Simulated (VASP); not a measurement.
## LuSc: relaxation of cell and atoms with PBE

Crystal: LuSc.

```
Lu Sc
1.0
     0.00000    2.86404    2.86404
     2.86404    0.00000    2.86404
     2.86404    2.86404    0.00000
Lu Sc
1 1
Direct
  0.00000 0.00000 0.00000
  0.50000 0.50000 0.50000
```

The cell was generated, and may not be a known phase.

```json
{"Program": "VASP 6.6.1", "Task": "relaxation of cell and atoms", "Functional": "PBE", "Potentials or basis": "VASP PAW PBE potentials, release 64 (Lu, Sc_sv)", "Cutoff": "600 eV", "k mesh": "6 × 6 × 6", "Occupations": "gaussian, width 0.2 eV", "Spin": "no spin polarisation", "Dipole correction": "no", "Further INCAR settings": "ALGO = Normal; EDIFF = 1e-07; IBRION = 2; EDIFFG = -0.08; NSW = 36; ISIF = 3"}
```

- Relaxed volume: 29.16 Å³/atom
- Relaxed cell: a = 4.353 Å, b = 4.353 Å, c = 4.353 Å, α = 60.00°, β = 60.00°, γ = 60.00°
- Space group after relaxing (to 0.1 Å): Fm-3m (No. 225)
- Energy gained by relaxing: 163.2 meV/atom
- Ionic steps: 2
- Pressure after relaxing: 0.1 GPa
- Band gap on the k mesh: zero (bands 18 and 19 overlap by 1.34 eV)

The path:
| step | energy change (eV) | largest force (eV/Å) | pressure (GPa) | volume (Å³) |
| --- | --- | --- | --- | --- |
| 1 | 0.0000 | 0.0000 | 10.57 | 46.99 |
| 2 | -0.3263 | 0.0000 | 0.11 | 58.33 |

Final structure:
```yaml
crystal:
  lattice:
    - [0.00000, 3.07811, 3.07811]
    - [3.07811, 0.00000, 3.07811]
    - [3.07811, 3.07811, 0.00000]
  atoms:
    - { symbol: Lu, position: [0.00000, 0.00000, 0.00000] }
    - { symbol: Sc, position: [0.50000, 0.50000, 0.50000] }
```

Levels at points of the mesh, in eV from the Fermi level:
```
           k point  band 15  band 16  band 17  band 18  band 19  band 20  band 21  band 22
(0.00, 0.00, 0.00)    -5.28    -5.28    -0.46    -0.46    -0.44    -0.44    -0.44     4.65
(0.50, 0.00, 0.00)    -5.28    -2.53    -1.82     0.89     0.89     1.16     1.16     1.93
(0.50, 0.50, 0.00)    -5.27    -2.20    -1.75    -0.44     0.07     0.21     2.13     2.13
```

Run time: 35 s on 1 thread of Intel Xeon 8481C, with other jobs on the host, peak memory 0.2 GiB.

Caveat: the volume moved by over 15 % at a fixed basis, so the end points are rough; spin-orbit coupling is left out, which moves the levels of the heavy elements.
